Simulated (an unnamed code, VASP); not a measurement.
## One calculation of BaTlN, two programs

```xyz
3
Lattice="3.6293 0.0000 0.0000 0.0000 3.7219 3.5451 0.0000 -3.7219 3.5451" Properties=species:S:1:pos:R:3 pbc="T T T"
Ba    1.8147    0.0000    5.0148
Tl    1.8147    0.0000    1.6881
N     0.0000    0.0000    3.2819
```

Alike in both runs: functional PBE; k mesh 4 × 3 × 3; occupations gaussian, width 0.15 eV; no spin polarisation.

The unnamed code relaxed the structure, and its values are those at the end. VASP's run is a single point on that final structure, the one shown.

|  | VASP | unnamed code |
| --- | --- | --- |
| version | VASP 6.6.1 | unnamed code |
| potentials or method | VASP PAW PBE potentials, release 64 (Ba_sv, Tl_d, N), cutoff 600 eV | scalar-relativistic, plane waves, PAW |
| valence electrons in the cell | 28 | 28 |

```tsv
	VASP	unnamed code	unnamed code less VASP
gap on the k mesh at the Fermi level (eV)	0.98	0.99	+0.011
least direct gap on the mesh (eV)	1.27	1.28	+0.014
pressure (GPa)	0.7	-0.1	-0.78
rms of the force components (eV/Å)	0.146	0.012	-0.1339
```

One of these differences is far larger than is usual between the two programs; its cause wasn't traced.

The k mesh is coarse, so the values compare programs but aren't converged. Neither program's run includes spin-orbit coupling.

Time and hardware:

|  | unnamed code | VASP |
| --- | --- | --- |
| wall time | 24 s | not given |
| run on | 1 thread | 1 core |
| processor | Intel Xeon 6975P-C (Granite Rapids) | Intel Xeon Platinum 8375C (Ice Lake) |
| launch command | `dft run input.yaml --threads 1 --pin off --max-ram 2560MiB --backend cpu --events-out ev --progress --plain --runs-dir out` | `mpirun -np 1 vasp_std > vasp.out` |

Each time is that of a single run on a shared host, so it is rough. The unnamed code's time covers its whole relaxation, of 15 steps. The unnamed code was a development build. These times show the scale of the cost.
